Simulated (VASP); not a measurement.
# CeC (F-43m) in VASP: a series of runs

Runs on CeC. Level: PBEsol. Tasks: single point.

All numbers are computed with VASP 6.6.1; they aren't measurements. Logs are shortened: lines on timing, memory, paths and dates and some standing lists are left out, and cuts for length are marked.

## (1) The cell of the first run

Symmetry: F-43m, No. 216, cubic system. The conventional cell has a = 5.349 Å, b = 5.349 Å, c = 5.349 Å, α = 90.00°, β = 90.00°, γ = 90.00°. Ce (site symmetry -43m) has 4 C at 2.32 Å within 3.1 Å. C (site symmetry -43m) has 4 Ce at 2.32 Å within 3.1 Å.

## (2) Single point, PBEsol (volume scaled by 0.960)

Contents of INCAR:

```
SYSTEM = CeC
ALGO = Normal
EDIFF = 1E-6
ENCUT = 520
GGA = PS
ISIF = 2
ISMEAR = 0
LASPH = .True.
LCHARG = .False.
LREAL = .False.
LWAVE = .False.
NBANDS = 15
NELM = 100
PREC = Accurate
SIGMA = 0.05
```

Contents of KPOINTS:

```
k-points
0
Gamma
  10 10 10
  0 0 0
```

Contents of POSCAR:

```
CeC
1.0
    0.0000000000      2.6747141170      2.6747141170
    2.6747141170      0.0000000000      2.6747141170
    2.6747141170      2.6747141170      0.0000000000
Ce C
1 1
Direct
    0.0000000000      0.0000000000      0.0000000000
    0.2500000000      0.2500000000      0.2500000000
```

Potentials or basis: VASP PAW PBE potentials, release 64 (Ce, C).

The run is started by

```bash
$ cat potpaw_PBE.64/Ce/POTCAR potpaw_PBE.64/C/POTCAR > POTCAR
$ mpirun -np 1 vasp_std > vasp.out
```

OUTCAR:

```text
SYSTEM = CeC
   EDIFF = 1E-6
   ENCUT = 520
   GGA = PS
   ISIF = 2
   ISMEAR = 0
   LASPH = .True.
   LREAL = .False.
   NELM = 100
   PREC = Accurate

 ion  position               nearest neighbor table
   1  0.000  0.000  0.000-   2 2.32   2 2.32   2 2.32   2 2.32
   2  0.250  0.250  0.250-   1 2.32   1 2.32   1 2.32   1 2.32

  LATTYP: Found a face centered cubic cell.
 ALAT       =     5.3494282340

  Lattice vectors:

 A1 = (   0.0000000000,   2.6747141170,   2.6747141170)
 A2 = (   2.6747141170,   0.0000000000,   2.6747141170)
 A3 = (   2.6747141170,   2.6747141170,   0.0000000000)

Analysis of symmetry for initial positions (statically):
=====================================================================
 Subroutine PRICEL returns:
 Original cell was already a primitive cell.

 Routine SETGRP: Setting up the symmetry group for a
 face centered cubic supercell.

 Subroutine GETGRP returns: Found 24 space group operations
 (whereof 24 operations were pure point group operations)
 out of a pool of 48 trial point group operations.

The static configuration has the point symmetry T_d .

Analysis of symmetry for dynamics (positions and initial velocities):
=====================================================================
 Subroutine PRICEL returns:
 Original cell was already a primitive cell.

 Routine SETGRP: Setting up the symmetry group for a
 face centered cubic supercell.

 Subroutine GETGRP returns: Found 24 space group operations
 (whereof 24 operations were pure point group operations)
 out of a pool of 48 trial point group operations.

The dynamic configuration has the point symmetry T_d .

 Subroutine INISYM returns: Found 24 space group operations
 (whereof 24 operations are pure point group operations),
 and found     1 'primitive' translations

----------------------------------------------------------------------------------------

                                     Primitive cell

  volume of cell :      38.2703

  direct lattice vectors                    reciprocal lattice vectors
     0.000000000  2.674714117  2.674714117    -0.186935866  0.186935866  0.186935866
     2.674714117  0.000000000  2.674714117     0.186935866 -0.186935866  0.186935866
     2.674714117  2.674714117  0.000000000     0.186935866  0.186935866 -0.186935866

  length of vectors
     3.782616980  3.782616980  3.782616980     0.323782418  0.323782418  0.323782418

  position of ions in fractional coordinates (direct lattice)
     0.000000000  0.000000000  0.000000000
     0.250000000  0.250000000  0.250000000

  ion indices of the primitive-cell ions
   primitive index   ion index
                 1           1
                 2           2

----------------------------------------------------------------------------------------

 KPOINTS: k-points

Automatic generation of k-mesh.
 Grid dimensions read from file:
 generate k-points for:   10   10   10

 Generating k-lattice:

  Cartesian coordinates                     Fractional coordinates (reciprocal lattice)
    -0.018693587  0.018693587  0.018693587     0.100000000  0.000000000  0.000000000
     0.018693587 -0.018693587  0.018693587     0.000000000  0.100000000  0.000000000
     0.018693587  0.018693587 -0.018693587     0.000000000  0.000000000  0.100000000

  Length of vectors
     0.032378242  0.032378242  0.032378242

  Shift w.r.t. Gamma in fractional coordinates (k-lattice)
     0.000000000  0.000000000  0.000000000

 Subroutine IBZKPT returns following result:
 ===========================================

 Found     47 irreducible k-points:

 Following reciprocal coordinates:
            Coordinates               Weight
  0.000000  0.000000  0.000000      1.000000
  0.100000  0.000000  0.000000      8.000000
  0.200000  0.000000  0.000000      8.000000
  0.300000  0.000000  0.000000      8.000000
  0.400000  0.000000  0.000000      8.000000
  0.500000  0.000000  0.000000      4.000000
[... 16 lines left out ...]
  0.300000  0.300000  0.000000      6.000000
  0.400000  0.300000  0.000000     24.000000
 [... further k-points ...]
   k-points           NKPTS =     47   k-points in BZ     NKDIM =     47   number of bands    NBANDS=     15
   number of dos      NEDOS =    301   number of ions     NIONS =      2
   total plane-waves  NPLWV =  21952
   dimension x,y,z NGX =    28 NGY =   28 NGZ =   28
   dimension x,y,z NGXF=    56 NGYF=   56 NGZF=   56
   ions per type =               1   1
   NGX,Y,Z   is equivalent  to a cutoff of  12.31, 12.31, 12.31 a.u.
   NGXF,Y,Z  is equivalent  to a cutoff of  24.61, 24.61, 24.61 a.u.
 SYSTEM =  CeC
   PREC   = accura    normal or accurate (medium, high low for compatibility)
   ISTART =      0    job   : 0-new  1-cont  2-samecut
   ICHARG =      2    charge: 1-file 2-atom 10-const
   ISPIN  =      1    spin polarized calculation?
   LNONCOLLINEAR =      F non collinear calculations
   LSORBIT =      F    spin-orbit coupling
   LASPH  =      T    aspherical Exc in radial PAW
   ENCUT  =  520.0 eV  38.22 Ry    6.18 a.u.   7.03  7.03  7.03*2*pi/ulx,y,z
   NELM   =    100;   NELMIN=  2; NELMDL= -5     # of ELM steps
   EDIFF  = 0.1E-05   stopping-criterion for ELM
   LREAL  =      F    real-space projection
   EDIFFG = 0.1E-04   stopping-criterion for IOM
   NSW    =      0    number of steps for IOM
   IBRION =     -1    ionic relax: 0-MD 1-quasi-New 2-CG
   NFREE  =      0    steps in history (QN), initial steepest desc. (CG)
   ISIF   =      2    stress and relaxation
   ISYM   =      2    0-nonsym 1-usesym 2-fastsym
   POTIM  = 0.5000    time-step for ionic-motion
   TEBEG  =    0.0;   TEEND  =   0.0 temperature during run
   PSTRESS=    0.0 pullay stress
   NELECT =      16.0000    total number of electrons
   NUPDOWN=      -1.0000    fix difference up-down
   EMIN   =  10.00;   EMAX   =-10.00  energy-range for DOS
   EFERMI =   0.00;   METHOD = LEGACY
   ISMEAR =     0;   SIGMA  =   0.05  broadening in eV -4-tet -1-fermi 0-gaus
   EFERMI_NEDOS =   21; number of points for ismear=-14 and -15
   IALGO  =     38    algorithm
   IMIX   =      4    mixing-type and parameters
     AMIX     =   0.40;   BMIX     =  1.00
     AMIX_MAG =   1.60;   BMIX_MAG =  1.00
  volume/ion in A,a.u.               =      19.14       129.13
  Fermi-wavevector in a.u.,A,eV,Ry     =   1.224130  2.313270 20.388244  1.498494
  Thomas-Fermi vector in A             =   2.359216
   LORBIT       =      0    0 simple, 1 ext, 2 COOP (PROOUT), +10 PAW based schemes
   GGA     = PS    functional components
   LHFCALC =     F    Hartree Fock is set to
   AEXX    =    0.0000 exact exchange contribution
   IVDW    =     0    specifies the selected vdW correction
   LEPSILON=     F    determine dielectric tensor
   LRPA    =     F    only Hartree local field effects (RPA)
 non-spin polarized calculation
 Gauss-broadening in eV      SIGMA  =   0.05
  energy-cutoff  :      520.00
  volume of cell :       38.27
 maximum number of plane-waves:      1056
   NGX = 13   NGY = 13   NGZ = 13

 number of electron      16.0000000 magnetization

 Free energy of the ion-electron system (eV)
  ---------------------------------------------------
  ext. energy  EPLUGINS =         0.00000000
  ---------------------------------------------------
  free energy    TOTEN  =       -15.82761771 eV

  energy without entropy =      -15.82752615  energy(sigma->0) =      -15.82757193

 E-fermi :   6.4456     XC(G=0): -10.7042

 val. band max:        6.3960131945   @ k =   0.5000   0.5000   0.0000
 cond. band min:       6.4471788131   @ k =   0.0000   0.0000   0.0000
 fundamental gap:      0.0511656187
 Fermi energy:         6.4455962074

 k-point     1 :       0.0000    0.0000    0.0000
  band No.  band energies     occupation
      1     -27.4260      2.00000
      2      -9.6565      2.00000
      3      -9.6565      2.00000
      4      -9.6565      2.00000
      5      -2.3665      2.00000
      6       4.1381      2.00000
      7       4.1381      2.00000
      8       4.1381      2.00000
      9       6.4472      0.96430
     10       7.3289      0.00000
     11       7.3289      0.00000
     12       7.3289      0.00000
     13       7.5482      0.00000
     14       7.5482      0.00000
     15       7.5482      0.00000

 k-point     2 :       0.1000    0.0000    0.0000
  band No.  band energies     occupation
      1     -27.4109      2.00000
      2      -9.8425      2.00000
      3      -9.6771      2.00000
      4      -9.6771      2.00000
      5      -2.1806      2.00000
      6       4.0875      2.00000
      7       4.2204      2.00000
      8       4.2204      2.00000
      9       6.5882      0.00006
     10       7.3217      0.00000
     11       7.3226      0.00000
     12       7.3226      0.00000
     13       7.5493      0.00000
     14       7.5714      0.00000
     15       7.5714      0.00000

 k-point     3 :       0.2000    0.0000    0.0000
  band No.  band energies     occupation
      1     -27.3697      2.00000
      2     -10.2861      2.00000
      3      -9.7300      2.00000
      4      -9.7300      2.00000
      5      -1.7876      2.00000
      6       4.1869      2.00000
      7       4.4221      2.00000
      8       4.4221      2.00000
      9       6.8028      0.00000
     10       7.3099      0.00000
     11       7.3099      0.00000
     12       7.3134      0.00000
     13       7.5522      0.00000
     14       7.6058      0.00000
     15       7.6058      0.00000

 k-point     4 :       0.3000    0.0000    0.0000
  band No.  band energies     occupation
      1     -27.3182      2.00000
      2     -10.7708      2.00000
      3      -9.7940      2.00000
      4      -9.7940      2.00000
      5      -1.4737      2.00000
      6       4.6381      2.00000
      7       4.6381      2.00000
      8       4.7296      2.00000
      9       6.8980      0.00000
     10       7.2967      0.00000
     11       7.2967      0.00000
     12       7.3198      0.00000
     13       7.5558      0.00000
     14       7.5872      0.00000
     15       7.5872      0.00000
[... 307 lines left out ...]
 k-point    22 :      -0.2000    0.2000    0.0000
  band No.  band energies     occupation
      1     -27.3003      2.00000
      2     -10.7204      2.00000
      3     -10.0971      2.00000
      4      -9.7879      2.00000
      5      -1.2292      2.00000
      6       4.4123      2.00000
      7       4.7129      2.00000
      8       4.9884      2.00000
      9       6.9991      0.00000
     10       7.2836      0.00000
     11       7.2877      0.00000
     12       7.3185      0.00000
     13       7.4910      0.00000
     14       7.5227      0.00000
     15       7.8538      0.00000

 k-point    23 :       0.3000    0.3000    0.0000
  band No.  band energies     occupation
      1     -27.2823      2.00000
      2     -10.7771      2.00000
      3     -10.0154      2.00000
      4     -10.0154      2.00000
      5      -1.1190      2.00000
      6       3.3895      2.00000
      7       5.5532      2.00000
      8       5.5532      2.00000
      9       7.0181      0.00000
     10       7.2582      0.00000
     11       7.2967      0.00000
     12       7.3378      0.00000
     13       7.3378      0.00000
     14       7.9765      0.00000
     15       7.9765      0.00000

 k-point    24 :       0.4000    0.3000    0.0000
  band No.  band energies     occupation
      1     -27.2488      2.00000
      2     -10.9773      2.00000
      3     -10.1279      2.00000
      4     -10.0739      2.00000
      5      -0.9538      2.00000
      6       3.4754      2.00000
      7       5.7928      2.00000
      8       5.8252      2.00000
      9       7.1004      0.00000
     10       7.2498      0.00000
     11       7.2674      0.00000
     12       7.3499      0.00000
     13       7.3622      0.00000
     14       7.9280      0.00000
     15       8.0691      0.00000

 [... further k-points ...]

------------------------ aborting loop because EDIFF is reached ----------------------------------------

  FORCE on cell =-STRESS in cart. coord.  units (eV):
  Direction    XX          YY          ZZ          XY          YZ          ZX
  --------------------------------------------------------------------------------------
  -------------------------------------------------------------------------------------
  Total        0.9789084      0.9789084      0.9789084      0.0000000      0.0000000      0.0000000
  in kB       40.9817545     40.9817545     40.9817545      0.0000000      0.0000000      0.0000000
  external PRESSURE =      40.9817545 kB  Pullay stress =       0.0000000 kB

 VOLUME and BASIS-vectors are now :
 -----------------------------------------------------------------------------
  energy-cutoff  :      520.00
  volume of cell :       38.27
      direct lattice vectors                 reciprocal lattice vectors
     0.000000000  2.674714117  2.674714117    -0.186935866  0.186935866  0.186935866
     2.674714117  0.000000000  2.674714117     0.186935866 -0.186935866  0.186935866
     2.674714117  2.674714117  0.000000000     0.186935866  0.186935866 -0.186935866

 POSITION                                       TOTAL-FORCE (eV/Angst)
 -----------------------------------------------------------------------------------
      0.00000      0.00000      0.00000        -0.000000     -0.000000     -0.000000
      1.33736      1.33736      1.33736         0.000000      0.000000      0.000000
 -----------------------------------------------------------------------------------
    total drift:                               -0.000000     -0.000000     -0.000000

  FREE ENERGIE OF THE ION-ELECTRON SYSTEM (eV)
  ---------------------------------------------------
  free  energy   TOTEN  =       -15.8276177121 eV

  energy  without entropy=      -15.8275261535  energy(sigma->0) =      -15.82757193
```

Run time: 20 s. Hardware: 1 thread of Intel Xeon 6975P-C (Granite Rapids), shared host; peak memory 0.18 GiB.

What came out:

```
Free energy            : -15.8276 eV
Pressure               : 4.1 GPa
Band gap on the k mesh : 0.05 eV, indirect (least direct gap 0.80 eV)
```

Levels at points of the mesh, in eV from the valence-band top:
```csv
k point,band 6,band 7,band 8,band 9,band 10,band 11
"(0.00, 0.00, 0.00)",-2.26,-2.26,-2.26,0.05,0.93,0.93
"(0.50, 0.00, 0.00)",-1.57,-1.57,-0.31,0.56,0.85,0.88
"(0.50, 0.50, 0.00)",-3.19,0.00,0.00,0.80,0.81,0.87
```

Caveat: the PAW data sets were made with another functional, which shifts forces and pressure a little; spin-orbit coupling is left out, which moves the levels of the heavy elements; without U or exact exchange the f levels are misplaced, which can close gaps and shift moments and volumes. Spin polarisation is off, so any magnetic state and its effect on volume and gap are missing.

## (3) Single point, PBEsol (volume scaled by 0.980)

Contents of INCAR:

```
PREC     = Accurate       # precision mode
ENCUT    = 520            # plane-wave cutoff, eV
EDIFF    = 1E-7           # SCF threshold, eV
ISMEAR   = 0              # smearing method
SIGMA    = 0.05           # smearing width, eV
LREAL    = F              # projectors in reciprocal space
LASPH    = T              # aspherical terms in the spheres
NELM     = 100            # most SCF steps
ALGO     = Normal         # electronic algorithm
ISIF     = 2              # what is computed and relaxed
LWAVE    = F              # write WAVECAR
LCHARG   = F              # write CHGCAR
GGA      = PS             # functional
NBANDS   = 15             # bands
```

Contents of KPOINTS:

```
regular mesh
0
Gamma
  10 10 10
```

Contents of POSCAR:

```
CeC
1.0
    0.0000000000      2.6931610042      2.6931610042
    2.6931610042      0.0000000000      2.6931610042
    2.6931610042      2.6931610042      0.0000000000
Ce C
1 1
Direct
    0.0000000000      0.0000000000      0.0000000000
    0.2500000000      0.2500000000      0.2500000000
```

Potentials or basis: VASP PAW PBE potentials, release 64 (Ce, C).

The run is started by

```bash
$ cat potpaw_PBE.64/Ce/POTCAR potpaw_PBE.64/C/POTCAR > POTCAR
$ mpirun -np 1 vasp_std > vasp.out
```

Run time: 21 s. Hardware: 1 thread of Intel Xeon 6975P-C (Granite Rapids), shared host; peak memory 0.19 GiB.

It converged, with:

```
Free energy            : -15.8432 eV
Pressure               : 1.9 GPa
Band gap on the k mesh : 0.07 eV, indirect (least direct gap 0.79 eV)
```

Levels at points of the mesh, in eV from the valence-band top:
```tsv
k point	band 4	band 5	band 6	band 7	band 8	band 9	band 10	band 11	band 12	band 13
(0.00, 0.00, 0.00)	-16.08	-8.73	-2.17	-2.17	-2.17	0.07	0.92	0.92	0.92	1.12
(0.50, 0.00, 0.00)	-16.28	-7.69	-1.50	-1.50	-0.36	0.56	0.83	0.87	0.87	1.08
(0.50, 0.50, 0.00)	-16.58	-7.26	-3.10	0.00	0.00	0.79	0.79	0.86	0.95	0.95
```

Caveat: the PAW data sets were made with another functional, which shifts forces and pressure a little; spin-orbit coupling is left out, which moves the levels of the heavy elements; without U or exact exchange the f levels are misplaced, which can close gaps and shift moments and volumes. A k mesh can miss the band edges.
